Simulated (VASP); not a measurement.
# RuBrF in VASP: a series of runs, part 2 of 2

VASP 6.6.1.

**4. Single point, LDA**

This run uses another cell than the first one.

INCAR reads:

```
ALGO = Normal
DIPOL = 0.5 0.5 0.307
EDIFF = 1E-7
ENCUT = 520
GGA = CA
IDIPOL = 3
ISIF = 2
ISMEAR = 0
LASPH = True
LCHARG = True
LDIPOL = True
LELF = True
LREAL = False
LVACPOTAV = True
LVHAR = True
LWAVE = False
NBANDS = 21
NELM = 60
PREC = Accurate
SIGMA = 0.01
```

KPOINTS reads:

```
k-points
0
Gamma
  12 12 1
```

POSCAR reads:

```
RuBrF
1.0
    3.5455365902      0.0000000000      0.0000000000
   -1.7727682951      3.0705247572      0.0000000000
    0.0000000000      0.0000000000     29.3088474904
Ru F Br
1 1 1
Direct
    0.0000000000      0.0000000000      0.3100824684
    0.3333333333      0.6666666667      0.3436555290
    0.6666666667      0.3333333333      0.2674855345
```

Potentials or basis: VASP PAW LDA potentials, release 64 (Ru_pv, F, Br).

Launch:

```
$ cat potpaw_LDA.64/Ru_pv/POTCAR potpaw_LDA.64/F/POTCAR potpaw_LDA.64/Br/POTCAR > POTCAR
$ mpirun -np 1 vasp_std > vasp.out
```

OUTCAR:

```text
EDIFF = 1E-7
   ENCUT = 520
   GGA = CA
   ISIF = 2
   ISMEAR = 0
   LASPH = True
   LREAL = False
   NELM = 60
   PREC = Accurate

 ion  position               nearest neighbor table
   1  0.000  0.000  0.310-   2 2.27   2 2.27   2 2.27   3 2.40   3 2.40   3 2.40
   2  0.333  0.667  0.344-   1 2.27   1 2.27   1 2.27
   3  0.667  0.333  0.267-   1 2.40   1 2.40   1 2.40

  LATTYP: Found a hexagonal cell.
 ALAT       =     3.5455365902
 C/A-ratio  =     8.2664067186

  Lattice vectors:

 A1 = (   3.5455365902,   0.0000000000,   0.0000000000)
 A2 = (  -1.7727682951,   3.0705247572,   0.0000000000)
 A3 = (   0.0000000000,   0.0000000000,  29.3088474904)

Analysis of symmetry for initial positions (statically):
=====================================================================
 Subroutine PRICEL returns:
 Original cell was already a primitive cell.

 Routine SETGRP: Setting up the symmetry group for a
 hexagonal supercell.

 Subroutine GETGRP returns: Found  6 space group operations
 (whereof  6 operations were pure point group operations)
 out of a pool of 24 trial point group operations.

The static configuration has the point symmetry C_3v.

Analysis of symmetry for dynamics (positions and initial velocities):
=====================================================================
 Subroutine PRICEL returns:
 Original cell was already a primitive cell.

 Routine SETGRP: Setting up the symmetry group for a
 hexagonal supercell.

 Subroutine GETGRP returns: Found  6 space group operations
 (whereof  6 operations were pure point group operations)
 out of a pool of 24 trial point group operations.

The dynamic configuration has the point symmetry C_3v.

 Subroutine INISYM returns: Found  6 space group operations
 (whereof  6 operations are pure point group operations),
 and found     1 'primitive' translations

----------------------------------------------------------------------------------------

[... 110 lines left out ...]
  Fermi-wavevector in a.u.,A,eV,Ry     =   0.727495  1.374765  7.200860  0.529248
  Thomas-Fermi vector in A             =   1.818732
   LORBIT       =      0    0 simple, 1 ext, 2 COOP (PROOUT), +10 PAW based schemes
   GGA     = CA    functional components
   LHFCALC =     F    Hartree Fock is set to
   AEXX    =    0.0000 exact exchange contribution
   IVDW    =     0    specifies the selected vdW correction
   LEPSILON=     F    determine dielectric tensor
   LRPA    =     F    only Hartree local field effects (RPA)
 non-spin polarized calculation
 Gauss-broadening in eV      SIGMA  =   0.01
  energy-cutoff  :      520.00
  volume of cell :      319.08
 maximum number of plane-waves:      8725
 NGX is ok and might be reduce to    28
   NGX = 13   NGY = 13   NGZ =109

 number of electron      27.9999995 magnetization

 dipolmoment           0.000000      0.000000      0.127242 electrons x Angstroem

 Free energy of the ion-electron system (eV)
  ---------------------------------------------------
  ext. energy  EPLUGINS =         0.00000000
  ---------------------------------------------------
  free energy    TOTEN  =       -16.26228719 eV

  energy without entropy =      -16.26228719  energy(sigma->0) =      -16.26228719

 E-fermi :  -3.6485     XC(G=0):  -2.0771

 val. band max:       -3.6993473907   @ k =   0.0000   0.0000   0.0000
 cond. band min:      -2.6666964468   @ k =   0.3333   0.3333   0.0000
 fundamental gap:      1.0326509439
 Fermi energy:        -3.6484934961

 k-point     1 :       0.0000    0.0000    0.0000
  band No.  band energies     occupation
      1     -45.5676      2.00000
      2     -45.5676      2.00000
      3     -45.4473      2.00000
      4     -26.4659      2.00000
      5     -20.8588      2.00000
      6     -10.0000      2.00000
[... 445 lines left out ...]
     20       4.6959      0.00000
     21       5.7442      0.00000

------------------------ aborting loop because EDIFF is reached ----------------------------------------

  FORCE on cell =-STRESS in cart. coord.  units (eV):
  Direction    XX          YY          ZZ          XY          YZ          ZX
  --------------------------------------------------------------------------------------
  -------------------------------------------------------------------------------------
  Total       -2.1956014     -2.1956014     -1.7487942      0.0000000     -0.0000000      0.0000000
  in kB      -11.0248014    -11.0248014     -8.7812423      0.0000000     -0.0000000      0.0000000
  external PRESSURE =     -10.2769484 kB  Pullay stress =       0.0000000 kB

 VOLUME and BASIS-vectors are now :
 -----------------------------------------------------------------------------
  energy-cutoff  :      520.00
  volume of cell :      319.08
      direct lattice vectors                 reciprocal lattice vectors
     3.545536590  0.000000000  0.000000000     0.282044755  0.162838615  0.000000000
    -1.772768295  3.070524757  0.000000000     0.000000000  0.325677231  0.000000000
     0.000000000  0.000000000 29.308847490     0.000000000  0.000000000  0.034119390

 POSITION                                       TOTAL-FORCE (eV/Angst)
 -----------------------------------------------------------------------------------
      0.00000      0.00000      9.08816        -0.000000     -0.000000     -0.777720
     -0.00000      2.04702     10.07215        -0.000000      0.000000     -0.325644
      1.77277      1.02351      7.83969         0.000000     -0.000000      1.103364
 -----------------------------------------------------------------------------------
    total drift:                               -0.000000      0.000000     -0.000259

  FREE ENERGIE OF THE ION-ELECTRON SYSTEM (eV)
  ---------------------------------------------------
  free  energy   TOTEN  =       -16.2622871859 eV

  energy  without entropy=      -16.2622871859  energy(sigma->0) =      -16.26228719

 vacuum level on the upper side and lower side of the slab         2.710         0.594
```

stdout:

```text
POSCAR found type information on POSCAR RuF Br
 POSCAR found :  3 types and       3 ions
 scaLAPACK will be used
 LDA part: xc-table for (Slater(with rela. corr.)+CA(PZ))
 , standard interpolation
 POSCAR, INCAR and KPOINTS ok, starting setup
 FFT: planning ... GRIDC
 FFT: planning ... GRID_SOFT
 FFT: planning ... GRID
 WAVECAR not read
 entering main loop
 -----------------------------------------------------------------------------
|                                                                             |
|           W    W    AA    RRRRR   N    N  II  N    N   GGGG   !!!           |
|           W    W   A  A   R    R  NN   N  II  NN   N  G    G  !!!           |
|           W    W  A    A  R    R  N N  N  II  N N  N  G       !!!           |
|           W WW W  AAAAAA  RRRRR   N  N N  II  N  N N  G  GGG   !            |
|           WW  WW  A    A  R   R   N   NN  II  N   NN  G    G                |
|           W    W  A    A  R    R  N    N  II  N    N   GGGG   !!!           |
|                                                                             |
|     Did not find any points to average over, which means that no vacuum     |
|     field-free region was found. Please increase the size of  your cell     |
|     in the dimension of the dipole correction to obtain accurate            |
|     workfunction values.                                                    |
|                                                                             |
 -----------------------------------------------------------------------------
```

It took 3.8 min on 1 thread of Intel Xeon 8259CL, shared host; peak memory 0.42 GiB.

What came out:

| Property | Result |
| --- | --- |
| Free energy | -16.2623 eV |
| Largest force | 1.103 eV/Å |
| Band gap on the k mesh | 1.03 eV (least direct gap 1.24 eV) |

Forces on the atoms (eV/Å):
```
Ru   0.000  0.000 -0.778
F    0.000  0.000 -0.326
Br   0.000  0.000  1.103
```

Levels at points of the mesh, in eV from the valence-band top:
```tsv
k point	band 10	band 11	band 12	band 13	band 14	band 15	band 16	band 17	band 18	band 19
(0.00, 0.00, 0.00)	-3.67	-3.67	-1.01	-1.01	0.00	2.05	2.05	3.02	4.28	4.65
(0.50, 0.00, 0.00)	-4.70	-4.16	-0.91	-0.24	-0.15	1.31	1.87	5.26	5.80	7.75
```

**5. Single point, PBE**

This run uses another cell than the first one.

INCAR reads:

```
SYSTEM = RuBrF
  PREC = Accurate
  ENCUT = 520
  EDIFF = 1E-7
  ISMEAR = -1
  SIGMA = 0.02
  LREAL = .FALSE.
  LASPH = .TRUE.
  NELM = 100
  ALGO = Normal
  ISIF = 2
  LWAVE = .FALSE.
  LCHARG = .FALSE.
  LDIPOL = .TRUE.
  IDIPOL = 3
  DIPOL = 0.5 0.5 0.307
  GGA = PE
  NBANDS = 21
```

KPOINTS reads:

```
Automatic mesh
0
G
  12 12 1
  0 0 0
```

POSCAR reads:

```
RuBrF
1.0
    3.5764108624      0.0000000000      0.0000000000
   -1.7882054312      3.0972626612      0.0000000000
    0.0000000000      0.0000000000     29.3088474904
Ru F Br
1 1 1
Direct
    0.0000000000      0.0000000000      0.3093441566
    0.3333333333      0.6666666667      0.3439914122
    0.6666666667      0.3333333333      0.2678879631
```

Potentials or basis: VASP PAW PBE potentials, release 64 (Ru_pv, F, Br).

Launch:

```
$ cat potpaw_PBE.64/Ru_pv/POTCAR potpaw_PBE.64/F/POTCAR potpaw_PBE.64/Br/POTCAR > POTCAR
$ mpirun -np 1 vasp_std > vasp.out
```

It took 4.9 min on 1 thread of Intel Xeon 8259CL, shared host; peak memory 0.51 GiB.

It converged, with:

```
Free energy            : -14.0668 eV
Largest force          : 0.026 eV/Å
Band gap on the k mesh : 1.10 eV (least direct gap 1.42 eV)
```

Forces in eV/Å, atoms in the order of the input:
```
Ru   0.000  0.000  0.023
F    0.000  0.000  0.003
Br   0.000  0.000 -0.026
```

Levels at points of the mesh, in eV from the valence-band top:
| k point | band 12 | band 13 | band 14 | band 15 | band 16 | band 17 |
| --- | --- | --- | --- | --- | --- | --- |
| (0.00, 0.00, 0.00) | -1.04 | -1.04 | 0.00 | 2.09 | 2.09 | 3.08 |
| (0.50, 0.00, 0.00) | -0.90 | -0.36 | -0.26 | 1.27 | 1.89 | 5.40 |

**6. Single point, r2SCAN**

This run uses another cell than the first one.

POSCAR reads:

```
RuBrF
1.0
    3.5455365902      0.0000000000      0.0000000000
   -1.7727682951      3.0705247572      0.0000000000
    0.0000000000      0.0000000000     29.3088474904
Ru F Br
1 1 1
Direct
    0.0000000000      0.0000000000      0.3100824684
    0.3333333333      0.6666666667      0.3436555290
    0.6666666667      0.3333333333      0.2674855345
```

INCAR.step1 reads:

```
ALGO     = Normal         # electronic algorithm
DIPOL    = 0.5 0.5 0.307
EDIFF    = 1E-4           # SCF threshold, eV
ENCUT    = 520            # plane-wave cutoff, eV
GGA      = PE             # functional
IDIPOL   = 3            
ISMEAR   = -1             # smearing method
LASPH    = True           # aspherical terms in the spheres
LCHARG   = False          # write CHGCAR
LDIPOL   = True         
LREAL    = False          # projectors in reciprocal space
LWAVE    = True           # write WAVECAR
NBANDS   = 21             # bands
NELM     = 80             # most SCF steps
PREC     = Accurate       # precision mode
SIGMA    = 0.02           # smearing width, eV
```

INCAR.step2 reads:

```
ALGO     = Normal         # electronic algorithm
DIPOL    = 0.5 0.5 0.307
EDIFF    = 1E-6           # SCF threshold, eV
ENCUT    = 520            # plane-wave cutoff, eV
IDIPOL   = 3            
ISIF     = 2              # what is computed and relaxed
ISMEAR   = -1             # smearing method
ISTART   = 1            
LASPH    = True           # aspherical terms in the spheres
LCHARG   = False          # write CHGCAR
LDIPOL   = True         
LMIXTAU  = True         
LREAL    = False          # projectors in reciprocal space
LWAVE    = False          # write WAVECAR
METAGGA  = R2SCAN         # meta-GGA
NBANDS   = 21             # bands
NELM     = 80             # most SCF steps
PREC     = Accurate       # precision mode
SIGMA    = 0.02           # smearing width, eV
```

KPOINTS reads:

```
k-points
0
Gamma
  12 12 1
```

Potentials or basis: VASP PAW PBE potentials, release 64 (Ru_pv, F, Br).

Launch:

```
$ cat potpaw_PBE.64/Ru_pv/POTCAR potpaw_PBE.64/F/POTCAR potpaw_PBE.64/Br/POTCAR > POTCAR
$ cp INCAR.step1 INCAR
$ mpirun -np 1 vasp_std > vasp.out
$ cp INCAR.step2 INCAR
$ mpirun -np 1 vasp_std > vasp.out
```

It took 17 min on 1 thread of Intel Xeon 8259CL, shared host; peak memory 0.55 GiB.

It converged, with:

```
Free energy            : -43.7195 eV
Largest force          : 0.033 eV/Å
Band gap on the k mesh : 1.49 eV (least direct gap 1.68 eV)
```

Forces in eV/Å, atoms in the order of the input:
```
Ru   0.000  0.000  0.008
F    0.000  0.000  0.025
Br   0.000  0.000 -0.033
```

Levels at points of the mesh, in eV from the valence-band top:
| k point | band 10 | band 11 | band 12 | band 13 | band 14 | band 15 | band 16 | band 17 | band 18 | band 19 |
| --- | --- | --- | --- | --- | --- | --- | --- | --- | --- | --- |
| (0.00, 0.00, 0.00) | -3.71 | -3.71 | -1.00 | -1.00 | 0.00 | 2.52 | 2.52 | 3.85 | 4.63 | 5.07 |
| (0.50, 0.00, 0.00) | -4.75 | -4.22 | -0.88 | -0.30 | -0.20 | 1.89 | 2.38 | 6.08 | 6.66 | 8.45 |

Caveat: the PAW data sets were made with another functional, which shifts forces and pressure a little.

**7. Single point, r2SCAN**

This run uses another cell than the first one.

POSCAR is that of step 6.

INCAR.step1 reads:

```
ALGO     = Normal         # electronic algorithm
DIPOL    = 0.5 0.5 0.307
EDIFF    = 1E-4           # SCF threshold, eV
ENCUT    = 520            # plane-wave cutoff, eV
GGA      = PE             # functional
IDIPOL   = 3            
ISMEAR   = 0              # smearing method
LASPH    = T              # aspherical terms in the spheres
LCHARG   = F              # write CHGCAR
LDIPOL   = T            
LREAL    = F              # projectors in reciprocal space
LWAVE    = T              # write WAVECAR
NBANDS   = 21             # bands
NELM     = 100            # most SCF steps
PREC     = Accurate       # precision mode
SIGMA    = 0.01           # smearing width, eV
```

INCAR.step2 reads:

```
ALGO     = Normal         # electronic algorithm
DIPOL    = 0.5 0.5 0.307
EDIFF    = 1E-6           # SCF threshold, eV
ENCUT    = 520            # plane-wave cutoff, eV
IDIPOL   = 3            
ISIF     = 2              # what is computed and relaxed
ISMEAR   = 0              # smearing method
ISTART   = 1            
LASPH    = T              # aspherical terms in the spheres
LCHARG   = F              # write CHGCAR
LDIPOL   = T            
LMIXTAU  = T            
LREAL    = F              # projectors in reciprocal space
LWAVE    = F              # write WAVECAR
METAGGA  = R2SCAN         # meta-GGA
NBANDS   = 21             # bands
NELM     = 100            # most SCF steps
PREC     = Accurate       # precision mode
SIGMA    = 0.01           # smearing width, eV
```

KPOINTS is that of step 6.

Launch:

```
$ cat potpaw_PBE.64/Ru_pv/POTCAR potpaw_PBE.64/F/POTCAR potpaw_PBE.64/Br/POTCAR > POTCAR
$ cp INCAR.step1 INCAR
$ mpirun -np 1 vasp_std > vasp.out
$ cp INCAR.step2 INCAR
$ mpirun -np 1 vasp_std > vasp.out
```

Wall time 13 min (1 thread of Intel Xeon 8259CL, shared host); peak memory 0.55 GiB.

It converged, with:

- Free energy: -43.7195 eV
- Largest force: 0.033 eV/Å
- Band gap on the k mesh: 1.49 eV (least direct gap 1.68 eV)

Forces on the atoms (eV/Å):
```
Ru   0.000  0.000  0.008
F    0.000  0.000  0.025
Br   0.000  0.000 -0.033
```

Levels at points of the mesh, in eV from the valence-band top:
| k point | band 10 | band 11 | band 12 | band 13 | band 14 | band 15 | band 16 | band 17 | band 18 | band 19 |
| --- | --- | --- | --- | --- | --- | --- | --- | --- | --- | --- |
| (0.00, 0.00, 0.00) | -3.71 | -3.71 | -1.00 | -1.00 | 0.00 | 2.52 | 2.52 | 3.85 | 4.63 | 5.07 |
| (0.50, 0.00, 0.00) | -4.75 | -4.22 | -0.88 | -0.30 | -0.20 | 1.89 | 2.38 | 6.08 | 6.66 | 8.45 |

Caveat: the PAW data sets were made with another functional, which shifts forces and pressure a little.

**8. The runs side by side**

| level | potentials or basis | cell | smearing | gap on the mesh (eV) | largest force (eV/Å) |
| --- | --- | --- | --- | --- | --- |
| PBEsol | VASP PAW PBE potentials, release 64 (Ru_pv, F, Br) | a = 3.521, b = 3.521, c = 29.309 Å, angles 90.0, 90.0, 120.0°, 3 atoms, atomic positions A | fermi-dirac 0.02 eV | 1.13 | 0.04 |
| PBE | VASP PAW PBE potentials, release 64 (Ru_pv, F, Br) | a = 3.546, b = 3.546, c = 29.309 Å, angles 90.0, 90.0, 120.0°, 3 atoms, atomic positions B | fermi-dirac 0.02 eV | 1.13 | 0.47 |
| LDA | VASP PAW LDA potentials, release 64 (Ru_pv, F, Br) | a = 3.546, b = 3.546, c = 29.309 Å, angles 90.0, 90.0, 120.0°, 3 atoms, atomic positions B | gaussian 0.01 eV | 1.03 | 1.10 |
| PBE | VASP PAW PBE potentials, release 64 (Ru_pv, F, Br) | a = 3.576, b = 3.576, c = 29.309 Å, angles 90.0, 90.0, 120.0°, 3 atoms, atomic positions C | fermi-dirac 0.02 eV | 1.10 | 0.03 |
| r2SCAN | VASP PAW PBE potentials, release 64 (Ru_pv, F, Br) | a = 3.546, b = 3.546, c = 29.309 Å, angles 90.0, 90.0, 120.0°, 3 atoms, atomic positions B | fermi-dirac 0.02 eV | 1.49 | 0.03 |
| r2SCAN | VASP PAW PBE potentials, release 64 (Ru_pv, F, Br) | a = 3.546, b = 3.546, c = 29.309 Å, angles 90.0, 90.0, 120.0°, 3 atoms, atomic positions B | gaussian 0.01 eV | 1.49 | 0.03 |

Alike in all rows: task single point; no spin polarisation; k mesh 12 × 12 × 1; cutoff (eV) 520.

Caveats: the PAW data sets were made with another functional, which shifts forces and pressure a little (at least some runs).

Absolute energies hang on the potentials; compare differences alone.
